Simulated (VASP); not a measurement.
# LaF5 (Cmmm) in VASP: single point with PBE

Aim: the single point of LaF5 with PBE.

Program: VASP 6.6.1. These are calculated values, not measurements. Logs are shortened: lines on timing, memory, paths and dates and some standing lists are left out, and cuts for length are marked.

## Step 1: The cell of the first run

Symmetry: Cmmm, No. 65, orthorhombic system. Conventional cell: a = 4.486 Å, b = 13.889 Å, c = 6.479 Å, α = 90.00°, β = 90.00°, γ = 90.00°. Within 2.8 Å of La (site symmetry mmm) lie 4 F at 2.11 to 2.24 Å. F (site symmetry 2/m) has 2 F at 2.24 Å within 3.0 Å. Within 2.8 Å of F (site symmetry mm2) lie 1 La at 2.11 Å and 1 F at 2.27 Å. Within 3.1 Å of F (site symmetry mmm) lie 2 La at 2.24 Å and 4 F at 3.08 Å.

The cell was generated, and may not be a known phase.

## Step 2: Single point, PBE

The input, INCAR:

```
PREC = Accurate
ENCUT = 520
EDIFF = 1E-6
ISMEAR = 0
SIGMA = 0.1
LREAL = F
LASPH = T
NELM = 60
ALGO = Normal
ISIF = 2
LWAVE = F
LCHARG = F
GGA = PE
NBANDS = 32
```

The input, KPOINTS:

```
regular mesh
0
Gamma
  10 10 6
```

The input, POSCAR:

```
LaF5
1.0
    2.2429809366     -6.9444528473      0.0000000000
    2.2429809366      6.9444528473      0.0000000000
    0.0000000000      0.0000000000      6.4787267587
La F
1 5
Direct
    0.5000000000      0.5000000000      0.0000000000
    0.0000000000      0.5000000000      0.5000000000
    0.5000000000      0.0000000000      0.5000000000
    0.5000000000      0.5000000000      0.6750520547
    0.5000000000      0.5000000000      0.3249479453
    0.0000000000      0.0000000000      0.0000000000
```

Potentials or basis: VASP PAW PBE potentials, release 64 (La, F).

The run is started by

```sh
cat potpaw_PBE.64/La/POTCAR potpaw_PBE.64/F/POTCAR > POTCAR
mpirun -np 1 vasp_std > vasp.out
```

OUTCAR:

```text
PREC = Accurate
   ENCUT = 520
   EDIFF = 1E-6
   ISMEAR = 0
   LREAL = F
   LASPH = T
   NELM = 60
   ISIF = 2
   GGA = PE

 ion  position               nearest neighbor table
   1  0.500  0.500  0.000-   4 2.11   5 2.11   6 2.24   6 2.24
   2  0.000  0.500  0.500-
   3  0.500  0.000  0.500-
   4  0.500  0.500  0.675-   1 2.11
   5  0.500  0.500  0.325-   1 2.11
   6  0.000  0.000  0.000-   1 2.24   1 2.24

  LATTYP: Found a base centered orthorhombic cell.
 ALAT       =     4.4859618732
 B/A-ratio  =     3.0960819747
 C/A-ratio  =     1.4442224303

  Lattice vectors:

 A1 = (   2.2429809366,  -6.9444528473,   0.0000000000)
 A2 = (   2.2429809366,   6.9444528473,   0.0000000000)
 A3 = (   0.0000000000,   0.0000000000,   6.4787267587)

Analysis of symmetry for initial positions (statically):
=====================================================================
 Subroutine PRICEL returns:
 Original cell was already a primitive cell.

 Routine SETGRP: Setting up the symmetry group for a
 base centered orthorhombic supercell.

 Subroutine GETGRP returns: Found  8 space group operations
 (whereof  8 operations were pure point group operations)
 out of a pool of  8 trial point group operations.

The static configuration has the point symmetry D_2h.

Analysis of symmetry for dynamics (positions and initial velocities):
=====================================================================
 Subroutine PRICEL returns:
 Original cell was already a primitive cell.

 Routine SETGRP: Setting up the symmetry group for a
 base centered orthorhombic supercell.

 Subroutine GETGRP returns: Found  8 space group operations
 (whereof  8 operations were pure point group operations)
 out of a pool of  8 trial point group operations.

The dynamic configuration has the point symmetry D_2h.

 Subroutine INISYM returns: Found  8 space group operations
 (whereof  8 operations are pure point group operations),
 and found     1 'primitive' translations

----------------------------------------------------------------------------------------

                                     Primitive cell

  volume of cell :     201.8289

  direct lattice vectors                    reciprocal lattice vectors
     2.242980937 -6.944452847  0.000000000     0.222917632 -0.071999913  0.000000000
     2.242980937  6.944452847  0.000000000     0.222917632  0.071999913  0.000000000
     0.000000000  0.000000000  6.478726759     0.000000000  0.000000000  0.154351316

  length of vectors
     7.297697502  7.297697502  6.478726759     0.234256821  0.234256821  0.154351316

  position of ions in fractional coordinates (direct lattice)
     0.500000000  0.500000000  0.000000000
     0.000000000  0.500000000  0.500000000
     0.500000000  0.000000000  0.500000000
     0.500000000  0.500000000  0.675052055
     0.500000000  0.500000000  0.324947945
     0.000000000  0.000000000  0.000000000

  ion indices of the primitive-cell ions
   primitive index   ion index
                 1           1
                 2           2
                 3           3
                 4           4
                 5           5
                 6           6

----------------------------------------------------------------------------------------

 KPOINTS: regular mesh

Automatic generation of k-mesh.
 Grid dimensions read from file:
 generate k-points for:   10   10    6

 Generating k-lattice:

  Cartesian coordinates                     Fractional coordinates (reciprocal lattice)
     0.022291763 -0.007199991  0.000000000     0.100000000  0.000000000  0.000000000
     0.022291763  0.007199991  0.000000000     0.000000000  0.100000000  0.000000000
     0.000000000  0.000000000  0.025725219     0.000000000  0.000000000  0.166666667

  Length of vectors
     0.023425682  0.023425682  0.025725219

  Shift w.r.t. Gamma in fractional coordinates (k-lattice)
     0.000000000  0.000000000  0.000000000

 Subroutine IBZKPT returns following result:
 ===========================================

 Found    124 irreducible k-points:

 Following reciprocal coordinates:
            Coordinates               Weight
  0.000000  0.000000  0.000000      1.000000
  0.100000 -0.000000  0.000000      4.000000
  0.200000 -0.000000  0.000000      4.000000
  0.300000 -0.000000  0.000000      4.000000
  0.400000 -0.000000  0.000000      4.000000
  0.500000 -0.000000  0.000000      2.000000
[... 16 lines left out ...]
  0.300000  0.300000  0.000000      2.000000
  0.400000  0.300000  0.000000      4.000000
 [... further k-points ...]
   k-points           NKPTS =    124   k-points in BZ     NKDIM =    124   number of bands    NBANDS=     32
   number of dos      NEDOS =    301   number of ions     NIONS =      6
   total plane-waves  NPLWV = 139968
   dimension x,y,z NGX =    54 NGY =   54 NGZ =   48
   dimension x,y,z NGXF=   108 NGYF=  108 NGZF=   96
   ions per type =               1   5
   NGX,Y,Z   is equivalent  to a cutoff of  12.30, 12.30, 12.32 a.u.
   NGXF,Y,Z  is equivalent  to a cutoff of  24.60, 24.60, 24.63 a.u.
 SYSTEM =  unknown system
   PREC   = accura    normal or accurate (medium, high low for compatibility)
   ISTART =      0    job   : 0-new  1-cont  2-samecut
   ICHARG =      2    charge: 1-file 2-atom 10-const
   ISPIN  =      1    spin polarized calculation?
   LNONCOLLINEAR =      F non collinear calculations
   LSORBIT =      F    spin-orbit coupling
   LASPH  =      T    aspherical Exc in radial PAW
   ENCUT  =  520.0 eV  38.22 Ry    6.18 a.u.  13.57 13.57 12.05*2*pi/ulx,y,z
   NELM   =     60;   NELMIN=  2; NELMDL= -5     # of ELM steps
   EDIFF  = 0.1E-05   stopping-criterion for ELM
   LREAL  =      F    real-space projection
   EDIFFG = 0.1E-04   stopping-criterion for IOM
   NSW    =      0    number of steps for IOM
   IBRION =     -1    ionic relax: 0-MD 1-quasi-New 2-CG
   NFREE  =      0    steps in history (QN), initial steepest desc. (CG)
   ISIF   =      2    stress and relaxation
   ISYM   =      2    0-nonsym 1-usesym 2-fastsym
   POTIM  = 0.5000    time-step for ionic-motion
   TEBEG  =    0.0;   TEEND  =   0.0 temperature during run
   PSTRESS=    0.0 pullay stress
   NELECT =      46.0000    total number of electrons
   NUPDOWN=      -1.0000    fix difference up-down
   EMIN   =  10.00;   EMAX   =-10.00  energy-range for DOS
   EFERMI =   0.00;   METHOD = LEGACY
   ISMEAR =     0;   SIGMA  =   0.10  broadening in eV -4-tet -1-fermi 0-gaus
   EFERMI_NEDOS =   21; number of points for ismear=-14 and -15
   IALGO  =     38    algorithm
   IMIX   =      4    mixing-type and parameters
     AMIX     =   0.40;   BMIX     =  1.00
     AMIX_MAG =   1.60;   BMIX_MAG =  1.00
  volume/ion in A,a.u.               =      33.64       227.00
  Fermi-wavevector in a.u.,A,eV,Ry     =   0.999999  1.889725 13.605806  0.999999
  Thomas-Fermi vector in A             =   2.132327
   LORBIT       =      0    0 simple, 1 ext, 2 COOP (PROOUT), +10 PAW based schemes
   GGA     = PE    functional components
   LHFCALC =     F    Hartree Fock is set to
   AEXX    =    0.0000 exact exchange contribution
   IVDW    =     0    specifies the selected vdW correction
   LEPSILON=     F    determine dielectric tensor
   LRPA    =     F    only Hartree local field effects (RPA)
 non-spin polarized calculation
 Gauss-broadening in eV      SIGMA  =   0.10
  energy-cutoff  :      520.00
  volume of cell :      201.83
 maximum number of plane-waves:      5464
   NGX = 27   NGY = 27   NGZ = 25

 number of electron      46.0000016 magnetization

 Free energy of the ion-electron system (eV)
  ---------------------------------------------------
  ext. energy  EPLUGINS =         0.00000000
  ---------------------------------------------------
  free energy    TOTEN  =       -26.51549816 eV

  energy without entropy =      -26.47332566  energy(sigma->0) =      -26.49441191

 E-fermi :  -4.4063     XC(G=0):  -5.5347

 val. band max:       -4.4448522649   @ k =   0.0000   0.0000   0.0000
 cond. band min:      -4.3311364991   @ k =   0.2000   0.1000   0.0000
 fundamental gap:      0.1137157658
 Fermi energy:        -4.4062897992

 k-point     1 :       0.0000    0.0000    0.0000
  band No.  band energies     occupation
      1     -34.2162      2.00000
      2     -25.9173      2.00000
      3     -25.2267      2.00000
      4     -24.7186      2.00000
      5     -24.3038      2.00000
      6     -23.3157      2.00000
[... 24 lines left out ...]
     31       1.6350      0.00000
     32       1.7708      0.00000

 k-point     2 :       0.1000   -0.0000    0.0000
  band No.  band energies     occupation
      1     -34.2091      2.00000
      2     -25.9751      2.00000
      3     -25.2264      2.00000
      4     -24.7239      2.00000
      5     -24.2823      2.00000
      6     -23.3428      2.00000
[... 24 lines left out ...]
     31       1.7125      0.00000
     32       1.7312      0.00000

 k-point     3 :       0.2000   -0.0000    0.0000
  band No.  band energies     occupation
      1     -34.1903      2.00000
      2     -26.1221      2.00000
      3     -25.2256      2.00000
      4     -24.7350      2.00000
      5     -24.2187      2.00000
      6     -23.4207      2.00000
[... 24 lines left out ...]
     31       1.6049      0.00000
     32       1.9073      0.00000

 k-point     4 :       0.3000   -0.0000    0.0000
  band No.  band energies     occupation
      1     -34.1667      2.00000
      2     -26.2957      2.00000
      3     -25.2246      2.00000
      4     -24.7448      2.00000
      5     -24.1180      2.00000
      6     -23.5391      2.00000
[... 654 lines left out ...]
     31       1.6432      0.00000
     32       1.7706      0.00000

 k-point    23 :       0.3000    0.3000    0.0000
  band No.  band energies     occupation
      1     -34.1474      2.00000
      2     -26.4300      2.00000
      3     -25.2238      2.00000
      4     -24.7507      2.00000
      5     -23.9876      2.00000
      6     -23.6836      2.00000
[... 24 lines left out ...]
     31       1.4715      0.00000
     32       1.8326      0.00000

 k-point    24 :       0.4000    0.3000    0.0000
  band No.  band energies     occupation
      1     -34.1667      2.00000
      2     -26.2957      2.00000
      3     -25.2246      2.00000
      4     -24.7449      2.00000
      5     -24.1180      2.00000
      6     -23.5392      2.00000
[... 24 lines left out ...]
     31       1.5279      0.00000
     32       1.9677      0.00000

 [... further k-points ...]

------------------------ aborting loop because EDIFF is reached ----------------------------------------

  FORCE on cell =-STRESS in cart. coord.  units (eV):
  Direction    XX          YY          ZZ          XY          YZ          ZX
  --------------------------------------------------------------------------------------
  -------------------------------------------------------------------------------------
  Total       -0.2688049     -0.1602244     -0.1785066      0.0000000      0.0000000      0.0000000
  in kB       -2.1338530     -1.2719086     -1.4170382      0.0000000      0.0000000      0.0000000
  external PRESSURE =      -1.6075999 kB  Pullay stress =       0.0000000 kB

 VOLUME and BASIS-vectors are now :
 -----------------------------------------------------------------------------
  energy-cutoff  :      520.00
  volume of cell :      201.83
      direct lattice vectors                 reciprocal lattice vectors
     2.242980937 -6.944452847  0.000000000     0.222917632 -0.071999913  0.000000000
     2.242980937  6.944452847  0.000000000     0.222917632  0.071999913  0.000000000
     0.000000000  0.000000000  6.478726759     0.000000000  0.000000000  0.154351316

 POSITION                                       TOTAL-FORCE (eV/Angst)
 -----------------------------------------------------------------------------------
      2.24298      0.00000      0.00000         0.000000      0.000000      0.000000
      1.12149      3.47223      3.23936         0.000000      0.000000      0.000000
      1.12149     -3.47223      3.23936         0.000000      0.000000      0.000000
      2.24298      0.00000      4.37348        -0.000000      0.000000     -0.016475
      2.24298      0.00000      2.10525        -0.000000      0.000000      0.016475
      0.00000      0.00000      0.00000         0.000000     -0.000000      0.000000
 -----------------------------------------------------------------------------------
    total drift:                                0.000000      0.000000      0.000000

  FREE ENERGIE OF THE ION-ELECTRON SYSTEM (eV)
  ---------------------------------------------------
  free  energy   TOTEN  =       -26.5154981594 eV

  energy  without entropy=      -26.4733256622  energy(sigma->0) =      -26.49441191
```

Run time: 18 min. Hardware: 1 thread of Intel Xeon Platinum 8488C (Sapphire Rapids), shared host; peak memory 0.89 GiB.

Results:

| Quantity | Value |
| --- | --- |
| Free energy | -26.5155 eV |
| Pressure | -0.2 GPa |
| Largest force | 0.016 eV/Å |
| Band gap on the k mesh | zero (bands 23 and 24 overlap by 0.67 eV) |

Forces on the atoms (eV/Å):
```
La   0.000  0.000  0.000
F    0.000  0.000  0.000
F    0.000  0.000  0.000
F    0.000  0.000 -0.016
F    0.000  0.000  0.016
F    0.000  0.000  0.000
```

Stress tensor (GPa, compression positive):
```
-0.21  0.00  0.00
 0.00 -0.13  0.00
 0.00  0.00 -0.14
```

Levels at points of the mesh, in eV from the Fermi level:
| k point | band 21 | band 22 | band 23 | band 24 | band 25 | band 26 |
| --- | --- | --- | --- | --- | --- | --- |
| (0.00, 0.00, 0.00) | -0.07 | -0.04 | 0.18 | 0.90 | 4.65 | 5.47 |
| (0.50, 0.00, 0.00) | -0.54 | -0.51 | -0.49 | 0.13 | 5.35 | 5.36 |
| (0.50, 0.50, 0.00) | -0.07 | -0.04 | 0.18 | 0.90 | 5.28 | 5.47 |
| (0.00, 0.00, 0.50) | -0.91 | -0.07 | -0.04 | 0.90 | 4.82 | 5.46 |
| (0.50, 0.00, 0.50) | -0.55 | -0.55 | -0.51 | -0.49 | 5.35 | 5.37 |
| (0.50, 0.50, 0.50) | -0.93 | -0.07 | -0.04 | 0.90 | 5.31 | 5.46 |

Caveat: spin-orbit coupling is left out, which moves the levels of the heavy elements.

The gap in the log of VASP goes by the Fermi energy; the results here count the filled bands.